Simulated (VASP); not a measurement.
Runs of VASP 6.6.1 on SrTe. It takes space group Pm-3m (No. 221, cubic). The conventional cell has a = 4.088 Å, b = 4.088 Å, c = 4.088 Å, α = 90.00°, β = 90.00°, γ = 90.00°. Te (site symmetry m-3m) has 8 Sr at 3.54 Å and 6 Te at 4.09 Å within 4.7 Å. Sr (site symmetry m-3m) has 8 Te at 3.54 Å and 6 Sr at 4.09 Å within 4.7 Å. 

```tsv
level	potentials or basis	spin	k mesh	smearing	gap on the mesh (eV)	pressure (GPa)
PBEsol+D3(BJ)	VASP PAW PBE potentials, release 64 (Te, Sr_sv)	non-collinear, zero start, SOC	5 × 5 × 5	gaussian 0.05 eV	-	-3.6
RPBE	VASP PAW PBE potentials, release 64 (Te, Sr_sv)	off	7 × 7 × 7	gaussian 0.1 eV	0.97	1.5
RPBE	VASP PAW PBE potentials, release 64 (Te, Sr_sv)	off	7 × 7 × 7	gaussian 0.05 eV	0.97	1.5
RPBE	VASP PAW PBE potentials, release 64 (Te, Sr_sv)	off	7 × 7 × 7	gaussian 0.02 eV	0.97	1.5
LDA	VASP PAW LDA potentials, release 64 (Te, Sr_sv)	off	7 × 7 × 7	gaussian 0.05 eV	(a)	-3.1
```

Alike in all rows: task single point; cell as given; cutoff (eV) 500.

Fill in the values left out.

(a) 0.74.

Caveats: the PAW data sets were made with another functional, which shifts forces and pressure a little (at least some runs); spin-orbit coupling is left out, which moves the levels of the heavy elements (at least some runs); an odd mesh through Γ misses points on the zone boundary, where band edges can lie (at least some runs); the cell stands under tension (at least some runs); semilocal functionals underestimate gaps, and a narrow one can read as zero (at least some runs).

A k mesh can miss the band edges, and rows without SOC leave out spin-orbit coupling on Sr, Te.

Wall-clock times with 2 atoms in the input: LDA single point, 21 s; RPBE single point (3 runs), 19 to 24 s each; PBEsol+D3(BJ) single point with spin-orbit coupling, 48 s. They ran on one MPI rank of Intel Xeon Platinum 8375C (Ice Lake). Launch command of the longest: `mpirun -np 1 vasp_ncl > vasp.out`. Each time covers all that its run computed. The hosts were shared, so the times are rough.
